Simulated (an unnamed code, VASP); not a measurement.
# Al2H3Rh in VASP and in the unnamed code

INCAR

```
SYSTEM = Al2H3Rh
PREC = Accurate
ENCUT = 520
EDIFF = 1E-6
ISMEAR = 0
SIGMA = 0.1
LREAL = .False.
LASPH = .True.
NELM = 80
ALGO = Normal
ISIF = 2
LWAVE = .False.
LCHARG = .False.
GGA = PE
NBANDS = 21
```

Contents of KPOINTS:

```
Automatic mesh
0
Gamma
  4 4 6
  0 0 0
```

Contents of POSCAR:

```
Al2H3Rh
1.0
    2.4357611100     -3.9661292600      0.0000000000
    2.4357611100      3.9661292600      0.0000000000
    0.0000000000      0.0000000000      3.6563197900
Al H Rh
2 3 1
Direct
    0.0000000000      0.5000000000      0.5000000000
    0.5000000000      0.0000000000      0.5000000000
    0.1558577600      0.8441422400      0.0000000000
    0.8441422400      0.1558577600      0.0000000000
    0.0000000000      0.0000000000      0.5000000000
    0.5000000000      0.5000000000      0.0000000000
```

Input for the unnamed code:

```yaml
crystal:
  lattice:
    - [2.43576111, -3.96612926, 0.0]
    - [2.43576111, 3.96612926, 0.0]
    - [0.0, 0.0, 3.65631979]
  atoms:
    - { symbol: Al, position: [0.0, 0.5, 0.5] }
    - { symbol: Al, position: [0.5, 0.0, 0.5] }
    - { symbol: H, position: [0.15585776, 0.84414224, 0.0] }
    - { symbol: H, position: [0.84414224, 0.15585776, 0.0] }
    - { symbol: H, position: [0.0, 0.0, 0.5] }
    - { symbol: Rh, position: [0.5, 0.5, 0.0] }
basis:
  ecutwfc: 420
kpoints:
  mp_grid: { grid: [4, 4, 6] }
hamiltonian:
  xc: pbe
scf:
  occupations: { method: gaussian, width: 0.1 }
  lower_state_search: "off"
output:
  forces: true
  stress: true
  eigenvalues: true
```

Change from the starting cell: species swapped into the LaNi3Rh2 type (Cmmm, No. 65).

Alike in both runs: task single point; functional PBE; k mesh 4 × 4 × 6; occupations gaussian, width 0.1 eV; no spin polarisation.

```csv
,VASP,unnamed code
version,VASP 6.6.1,unnamed code
potentials or method,"VASP PAW PBE potentials, release 64 (Al, H, Rh_pv)","scalar-relativistic, plane waves, PAW"
plane-wave cutoff (eV),520,420
valence electrons in the cell,24,26
```

|  | VASP | unnamed code | unnamed code less VASP |
| --- | --- | --- | --- |
| gap on the k mesh at the Fermi level (eV) | none | none | - |
| pressure (GPa) | -14.0 | -13.9 | +0.10 |
| traceless stress, the component that is largest in VASP (GPa) | 18.83 | 18.87 | +0.038 |
| rms of the force components (eV/Å) | 0.107 | 0.107 | +0.0001 |

Atom by atom the forces differ by 0.000 eV/Å (rms over components). A gap of «none» marks a metal or a gap that the smearing closes. VASP's potentials hold 24 valence electrons a cell and the unnamed code's 26, so a difference there can come from the potentials and not from the codes.

The k mesh is coarse, so the values compare programs but aren't converged.

Time and hardware:

- unnamed code: 5 s of wall time on 1 thread of an Intel Xeon at 2.5 GHz (Skylake/Cascade Lake), started by `dft run input.yaml --threads 1 --pin off --max-ram 2560MiB --backend cpu --events-out ev --progress --plain --runs-dir out`.

Each time is that of a single run on a shared host, so it is rough. A run may also have computed things that aren't shown. The unnamed code was a development build. These times show the scale of the cost.
